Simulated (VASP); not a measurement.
# Ba in VASP: a series of runs

Ba is run at these levels: PBE; tasks: single point.

Everything below comes from runs of VASP 6.6.1. Logs are shortened: lines on timing, memory, paths and dates and some standing lists are left out, and cuts for length are marked.

### 1 The cell of the first run

The cell holds a slab with vacuum, 4 atoms: a = 4.352 Å, b = 4.352 Å, c = 21.505 Å, α = 90.00°, β = 90.00°, γ = 109.47°.

### 2 Single point, PBE

File INCAR:

```
ALGO = Normal ; DIPOL = 0.5 0.5 0.500
EDIFF = 1E-6 ; ENCUT = 520
GGA = PE ; IDIPOL = 3
ISIF = 2 ; ISMEAR = -1
LASPH = T ; LCHARG = F
LDIPOL = T ; LREAL = F
LWAVE = F ; NBANDS = 28
NELM = 60 ; PREC = Accurate
SIGMA = 0.05
```

File KPOINTS:

```
k-points
0
Gamma
  9 9 1
```

File POSCAR:

```
Ba
1.0
    4.3517731883      0.0000000000      0.0000000000
   -1.4505910628      4.1028911088      0.0000000000
    0.0000000000      0.0000000000     21.5050000000
Ba
4
Direct
    0.2500000000      0.2500000000      0.2557554166
    0.7500000000      0.7500000000      0.4169394852
    0.2500000000      0.2500000000      0.5830608006
    0.7500000000      0.7500000000      0.7442445834
```

Potentials or basis: VASP PAW PBE potentials, release 64 (Ba_sv).

Command:

```
$ cat potpaw_PBE.64/Ba_sv/POTCAR > POTCAR
$ mpirun -np 1 vasp_std > vasp.out
```

OUTCAR:

```text
EDIFF = 1E-6
   ENCUT = 520
   GGA = PE
   ISIF = 2
   ISMEAR = -1
   LASPH = T
   LREAL = F
   NELM = 60
   PREC = Accurate

 ion  position               nearest neighbor table
   1  0.250  0.250  0.256-   2 4.28   2 4.28
   2  0.750  0.750  0.417-   1 4.28   1 4.28   3 4.37   3 4.37
   3  0.250  0.250  0.583-   4 4.28   4 4.28   2 4.37   2 4.37
   4  0.750  0.750  0.744-   3 4.28   3 4.28

  LATTYP: Found a base centered orthorhombic cell.
 ALAT       =     5.0249948434
 B/A-ratio  =     1.4142135624
 C/A-ratio  =     4.2796063818

  Lattice vectors:

 A1 = (   4.3517731883,   0.0000000000,   0.0000000000)
 A2 = (  -1.4505910628,   4.1028911088,   0.0000000000)
 A3 = (   0.0000000000,   0.0000000000,  21.5050000000)

Analysis of symmetry for initial positions (statically):
=====================================================================
 Subroutine PRICEL returns:
 Original cell was already a primitive cell.

 Routine SETGRP: Setting up the symmetry group for a
 base centered orthorhombic supercell.

 Subroutine GETGRP returns: Found  8 space group operations
 (whereof  4 operations were pure point group operations)
 out of a pool of  8 trial point group operations.

The static configuration has the point symmetry C_2h.
 The point group associated with its full space group is D_2h.

Analysis of symmetry for dynamics (positions and initial velocities):
=====================================================================
 Subroutine PRICEL returns:
 Original cell was already a primitive cell.

 Routine SETGRP: Setting up the symmetry group for a
 base centered orthorhombic supercell.

 Subroutine GETGRP returns: Found  8 space group operations
 (whereof  4 operations were pure point group operations)
 out of a pool of  8 trial point group operations.

The dynamic configuration has the point symmetry C_2h.
 The point group associated with its full space group is D_2h.

 Subroutine INISYM returns: Found  8 space group operations
 (whereof  4 operations are pure point group operations),
 and found     1 'primitive' translations

----------------------------------------------------------------------------------------

                                     Primitive cell

  volume of cell :     383.9686

  direct lattice vectors                    reciprocal lattice vectors
     4.351773188  0.000000000  0.000000000     0.229791388  0.081243524  0.000000000
    -1.450591063  4.102891109  0.000000000     0.000000000  0.243730573  0.000000000
     0.000000000  0.000000000 21.505000000     0.000000000  0.000000000  0.046500814

  length of vectors
     4.351773188  4.351773188 21.505000000     0.243730573  0.243730573  0.046500814

  position of ions in fractional coordinates (direct lattice)
     0.250000000  0.250000000  0.255755417
     0.750000000  0.750000000  0.416939485
     0.250000000  0.250000000  0.583060801
     0.750000000  0.750000000  0.744244583

  ion indices of the primitive-cell ions
   primitive index   ion index
                 1           1
                 2           2
                 3           3
                 4           4

----------------------------------------------------------------------------------------

 KPOINTS: k-points

Automatic generation of k-mesh.
 Grid dimensions read from file:
 generate k-points for:    9    9    1

 Generating k-lattice:

  Cartesian coordinates                     Fractional coordinates (reciprocal lattice)
     0.025532376  0.009027058  0.000000000     0.111111111  0.000000000  0.000000000
     0.000000000  0.027081175  0.000000000     0.000000000  0.111111111  0.000000000
     0.000000000  0.000000000  0.046500814     0.000000000  0.000000000  1.000000000

  Length of vectors
     0.027081175  0.027081175  0.046500814

  Shift w.r.t. Gamma in fractional coordinates (k-lattice)
     0.000000000  0.000000000  0.000000000

 Subroutine IBZKPT returns following result:
 ===========================================

 Found     25 irreducible k-points:

 Following reciprocal coordinates:
            Coordinates               Weight
  0.000000  0.000000  0.000000      1.000000
  0.111111  0.000000  0.000000      4.000000
  0.222222  0.000000  0.000000      4.000000
  0.333333  0.000000  0.000000      4.000000
  0.444444  0.000000  0.000000      4.000000
  0.111111  0.111111  0.000000      2.000000
[... 16 lines left out ...]
 -0.333333  0.333333  0.000000      2.000000
  0.444444  0.444444  0.000000      2.000000
   k-points           NKPTS =     25   k-points in BZ     NKDIM =     25   number of bands    NBANDS=     28
   number of dos      NEDOS =    301   number of ions     NIONS =      4
   total plane-waves  NPLWV = 163840
   dimension x,y,z NGX =    32 NGY =   32 NGZ =  160
   dimension x,y,z NGXF=    64 NGYF=   64 NGZF=  320
   ions per type =               4
   NGX,Y,Z   is equivalent  to a cutoff of  12.22, 12.22, 12.37 a.u.
   NGXF,Y,Z  is equivalent  to a cutoff of  24.45, 24.45, 24.74 a.u.
 SYSTEM =  unknown system
   PREC   = accura    normal or accurate (medium, high low for compatibility)
   ISTART =      0    job   : 0-new  1-cont  2-samecut
   ICHARG =      2    charge: 1-file 2-atom 10-const
   ISPIN  =      1    spin polarized calculation?
   LNONCOLLINEAR =      F non collinear calculations
   LSORBIT =      F    spin-orbit coupling
   LASPH  =      T    aspherical Exc in radial PAW
   ENCUT  =  520.0 eV  38.22 Ry    6.18 a.u.   8.09  8.09 39.99*2*pi/ulx,y,z
   NELM   =     60;   NELMIN=  2; NELMDL= -5     # of ELM steps
   EDIFF  = 0.1E-05   stopping-criterion for ELM
   LREAL  =      F    real-space projection
   EDIFFG = 0.1E-04   stopping-criterion for IOM
   NSW    =      0    number of steps for IOM
   IBRION =     -1    ionic relax: 0-MD 1-quasi-New 2-CG
   NFREE  =      0    steps in history (QN), initial steepest desc. (CG)
   ISIF   =      2    stress and relaxation
   ISYM   =      2    0-nonsym 1-usesym 2-fastsym
   POTIM  = 0.5000    time-step for ionic-motion
   TEBEG  =    0.0;   TEEND  =   0.0 temperature during run
   PSTRESS=    0.0 pullay stress
   NELECT =      40.0000    total number of electrons
   NUPDOWN=      -1.0000    fix difference up-down
   EMIN   =  10.00;   EMAX   =-10.00  energy-range for DOS
   EFERMI =   0.00;   METHOD = LEGACY
   ISMEAR =    -1;   SIGMA  =   0.05  broadening in eV -4-tet -1-fermi 0-gaus
   EFERMI_NEDOS =   21; number of points for ismear=-14 and -15
   IALGO  =     38    algorithm
   IMIX   =      4    mixing-type and parameters
     AMIX     =   0.40;   BMIX     =  1.00
     AMIX_MAG =   1.60;   BMIX_MAG =  1.00
  volume/ion in A,a.u.               =      95.99       647.79
  Fermi-wavevector in a.u.,A,eV,Ry     =   0.770305  1.455666  8.073294  0.593370
  Thomas-Fermi vector in A             =   1.871481
   LORBIT       =      0    0 simple, 1 ext, 2 COOP (PROOUT), +10 PAW based schemes
   GGA     = PE    functional components
   LHFCALC =     F    Hartree Fock is set to
   AEXX    =    0.0000 exact exchange contribution
   IVDW    =     0    specifies the selected vdW correction
   LEPSILON=     F    determine dielectric tensor
   LRPA    =     F    only Hartree local field effects (RPA)
 non-spin polarized calculation
  energy-cutoff  :      520.00
  volume of cell :      383.97
 maximum number of plane-waves:     10383
   NGX = 17   NGY = 17   NGZ = 79

 number of electron      40.0000000 magnetization

 dipolmoment           0.000000      0.000000     -0.000070 electrons x Angstroem

 Free energy of the ion-electron system (eV)
  ---------------------------------------------------
  ext. energy  EPLUGINS =         0.00000000
  ---------------------------------------------------
  free energy    TOTEN  =        -6.95889698 eV

  energy without entropy =       -6.91833378  energy(sigma->0) =       -6.93861538

 E-fermi :   0.3871     XC(G=0):  -5.4903

 val. band max:        0.3476525679   @ k =   0.4444   0.4444   0.0000
 cond. band min:       0.4080640258   @ k =  -0.4444   0.3333   0.0000
 fundamental gap:      0.0604114579
 Fermi energy:         0.3870542763

 k-point     1 :       0.0000    0.0000    0.0000
  band No.  band energies     occupation
      1     -28.8471      2.00000
      2     -28.8464      2.00000
      3     -28.4515      2.00000
      4     -28.4312      2.00000
      5     -14.1401      2.00000
      6     -14.1279      2.00000
[... 20 lines left out ...]
     27       1.7276      0.00000
     28       2.0612      0.00000

 k-point     2 :       0.1111    0.0000    0.0000
  band No.  band energies     occupation
      1     -28.8446      2.00000
      2     -28.8439      2.00000
      3     -28.4485      2.00000
      4     -28.4294      2.00000
      5     -14.1321      2.00000
      6     -14.1229      2.00000
[... 20 lines left out ...]
     27       1.6356      0.00000
     28       1.9627      0.00000

 k-point     3 :       0.2222    0.0000    0.0000
  band No.  band energies     occupation
      1     -28.8384      2.00000
      2     -28.8377      2.00000
      3     -28.4406      2.00000
      4     -28.4250      2.00000
      5     -14.1127      2.00000
      6     -14.1110      2.00000
[... 20 lines left out ...]
     27       1.4658      0.00000
     28       1.6770      0.00000

 k-point     4 :       0.3333    0.0000    0.0000
  band No.  band energies     occupation
      1     -28.8313      2.00000
      2     -28.8306      2.00000
      3     -28.4309      2.00000
      4     -28.4207      2.00000
      5     -14.1000      2.00000
      6     -14.0948      2.00000
[... 20 lines left out ...]
     27       1.3021      0.00000
     28       1.3990      0.00000

 k-point     5 :       0.4444    0.0000    0.0000
  band No.  band energies     occupation
      1     -28.8267      2.00000
      2     -28.8260      2.00000
      3     -28.4231      2.00000
      4     -28.4195      2.00000
      5     -14.1407      2.00000
      6     -14.1395      2.00000
[... 20 lines left out ...]
     27       1.3647      0.00000
     28       1.4260      0.00000

 k-point     6 :       0.1111    0.1111    0.0000
  band No.  band energies     occupation
      1     -28.8417      2.00000
      2     -28.8410      2.00000
      3     -28.4442      2.00000
      4     -28.4280      2.00000
      5     -14.1199      2.00000
      6     -14.1169      2.00000
[... 463 lines left out ...]
      5     -14.1223      2.00000
      6     -14.1214      2.00000
[... 20 lines left out ...]
     27       1.5607      0.00000
     28       1.6020      0.00000

 k-point    22 :      -0.4444    0.3333    0.0000
  band No.  band energies     occupation
      1     -28.8156      2.00000
      2     -28.8149      2.00000
      3     -28.4170      2.00000
      4     -28.4024      2.00000
      5     -14.1229      2.00000
      6     -14.1220      2.00000
[... 20 lines left out ...]
     27       1.7080      0.00000
     28       2.1865      0.00000

 k-point    23 :      -0.3333    0.3333    0.0000
  band No.  band energies     occupation
      1     -28.8200      2.00000
      2     -28.8193      2.00000
      3     -28.4222      2.00000
      4     -28.4058      2.00000
      5     -14.0814      2.00000
      6     -14.0781      2.00000
[... 20 lines left out ...]
     27       1.8781      0.00000
     28       2.3626      0.00000

 k-point    24 :       0.4444    0.4444    0.0000
  band No.  band energies     occupation
      1     -28.8116      2.00000
      2     -28.8109      2.00000
      3     -28.4126      2.00000
      4     -28.3987      2.00000
      5     -14.1536      2.00000
      6     -14.1526      2.00000
[... 20 lines left out ...]
     27       1.8159      0.00000
     28       2.0189      0.00000

 [... further k-points ...]

------------------------ aborting loop because EDIFF is reached ----------------------------------------

 vacuum level on the upper side and lower side of the slab       (xc-potential included)        -1.060        -1.059

  FORCE on cell =-STRESS in cart. coord.  units (eV):
  Direction    XX          YY          ZZ          XY          YZ          ZX
  --------------------------------------------------------------------------------------
  -------------------------------------------------------------------------------------
  Total        0.0787425     -0.0788490      0.0764619     -0.2228680      0.0000000      0.0000000
  in kB        0.3285671     -0.3290114      0.3190510     -0.9299563      0.0000000      0.0000000
  external PRESSURE =       0.1062022 kB  Pullay stress =       0.0000000 kB

 VOLUME and BASIS-vectors are now :
 -----------------------------------------------------------------------------
  energy-cutoff  :      520.00
  volume of cell :      383.97
      direct lattice vectors                 reciprocal lattice vectors
     4.351773188  0.000000000  0.000000000     0.229791388  0.081243524  0.000000000
    -1.450591063  4.102891109  0.000000000     0.000000000  0.243730573  0.000000000
     0.000000000  0.000000000 21.505000000     0.000000000  0.000000000  0.046500814

 POSITION                                       TOTAL-FORCE (eV/Angst)
 -----------------------------------------------------------------------------------
      0.72530      1.02572      5.50002        -0.000000      0.000000     -0.008885
      2.17589      3.07717      8.96628         0.000000      0.000000      0.004261
      0.72530      1.02572     12.53872         0.000000      0.000000     -0.004261
      2.17589      3.07717     16.00498         0.000000     -0.000000      0.008885
 -----------------------------------------------------------------------------------
    total drift:                                0.000000      0.000000     -0.005812

  FREE ENERGIE OF THE ION-ELECTRON SYSTEM (eV)
  ---------------------------------------------------
  free  energy   TOTEN  =        -6.9588969784 eV

  energy  without entropy=       -6.9183337782  energy(sigma->0) =       -6.93861538

 vacuum level on the upper side and lower side of the slab         1.772         1.773
```

Run time: 3.3 min. Hardware: 1 thread of AMD EPYC 9R45 (Zen 5), shared host; peak memory 0.5 GiB.

What came out:

```yaml
Free_energy: -6.9589 eV
Largest_force: 0.009 eV/Å
Band_gap_on_the_k_mesh: zero (bands 20 and 21 overlap by 0.54 eV)
```

Forces in eV/Å, atoms in the order of the input:
```
Ba   0.000  0.000 -0.009
Ba   0.000  0.000  0.004
Ba   0.000  0.000 -0.004
Ba   0.000  0.000  0.009
```

Caveat: spin-orbit coupling is left out, which moves the levels of the heavy elements.

### 3 Single point, PBE

File INCAR:

```
SYSTEM = Ba
ALGO     = Normal         ! electronic algorithm
DIPOL    = 0.5 0.5 0.500
EDIFF    = 1E-6           ! SCF threshold, eV
ENCUT    = 520            ! plane-wave cutoff, eV
GGA      = PE             ! functional
IDIPOL   = 3            
ISIF     = 2              ! what is computed and relaxed
ISMEAR   = -1             ! smearing method
LASPH    = .TRUE.         ! aspherical terms in the spheres
LCHARG   = .FALSE.        ! write CHGCAR
LDIPOL   = .TRUE.       
LREAL    = .FALSE.        ! projectors in reciprocal space
LWAVE    = .FALSE.        ! write WAVECAR
NBANDS   = 28             ! bands
NELM     = 100            ! most SCF steps
PREC     = Accurate       ! precision mode
SIGMA    = 0.05           ! smearing width, eV
```

File KPOINTS:

```
k-points
0
G
  9 9 1
  0 0 0
```

POSCAR is that of step 2.

Potentials or basis: VASP PAW PBE potentials, release 64 (Ba_sv).

Command:

```
$ cat potpaw_PBE.64/Ba_sv/POTCAR > POTCAR
$ mpirun -np 1 vasp_std > vasp.out
```

Run time: 3.3 min. Hardware: 1 thread of AMD EPYC 9R45 (Zen 5), shared host; peak memory 0.5 GiB.

Results (log left out):

```
Free energy            : -6.9589 eV
Largest force          : 0.009 eV/Å
Band gap on the k mesh : zero (bands 20 and 21 overlap by 0.54 eV)
```

Forces in eV/Å, atoms in the order of the input:
```
Ba   0.000  0.000 -0.009
Ba   0.000  0.000  0.004
Ba   0.000  0.000 -0.004
Ba   0.000  0.000  0.009
```

Levels at points of the mesh, in eV from the Fermi level:
```tsv
k point	band 17	band 18	band 19	band 20	band 21	band 22	band 23	band 24
(0.00, 0.00, 0.00)	-2.60	-2.17	-1.55	-1.04	0.36	0.50	0.69	0.82
```

Caveat: spin-orbit coupling is left out, which moves the levels of the heavy elements.

### 4 Single point, PBE

File INCAR:

```
PREC     = Accurate       # precision mode
ENCUT    = 520            # plane-wave cutoff, eV
EDIFF    = 1E-6           # SCF threshold, eV
ISMEAR   = -4             # smearing method
SIGMA    = 0.1            # smearing width, eV
LREAL    = F              # projectors in reciprocal space
LASPH    = T              # aspherical terms in the spheres
NELM     = 100            # most SCF steps
ALGO     = Normal         # electronic algorithm
ISIF     = 2              # what is computed and relaxed
LWAVE    = F              # write WAVECAR
LCHARG   = F              # write CHGCAR
LDIPOL   = T            
IDIPOL   = 3            
DIPOL    = 0.5 0.5 0.500
GGA      = PE             # functional
NBANDS   = 28             # bands
```

File KPOINTS:

```
Automatic mesh
0
Gamma
  9 9 1
```

POSCAR is that of step 3.

Command:

```
$ cat potpaw_PBE.64/Ba_sv/POTCAR > POTCAR
$ mpirun -np 1 vasp_std > vasp.out
```

Wall time 3.5 min (1 thread of AMD EPYC 9R45 (Zen 5), shared host); peak memory 0.5 GiB.

The run converged. Its results:

| Property | Result |
| --- | --- |
| Free energy | -6.9116 eV |
| Largest force | 0.011 eV/Å |
| Band gap on the k mesh | zero (bands 20 and 21 overlap by 0.54 eV) |

Forces on the atoms (eV/Å):
```
Ba   0.000  0.000 -0.007
Ba   0.000  0.000  0.011
Ba   0.000  0.000 -0.011
Ba   0.000  0.000  0.007
```

Levels at points of the mesh, in eV from the Fermi level:
| k point | band 18 | band 19 | band 20 | band 21 | band 22 | band 23 |
| --- | --- | --- | --- | --- | --- | --- |
| (0.00, 0.00, 0.00) | -2.16 | -1.53 | -1.02 | 0.37 | 0.51 | 0.71 |

Caveat: spin-orbit coupling is left out, which moves the levels of the heavy elements; tetrahedron occupations give inexact forces and stress in metals.

(Part 1 of 2 ends here.)

The gap in the log of VASP goes by the Fermi energy; the results here count the filled bands.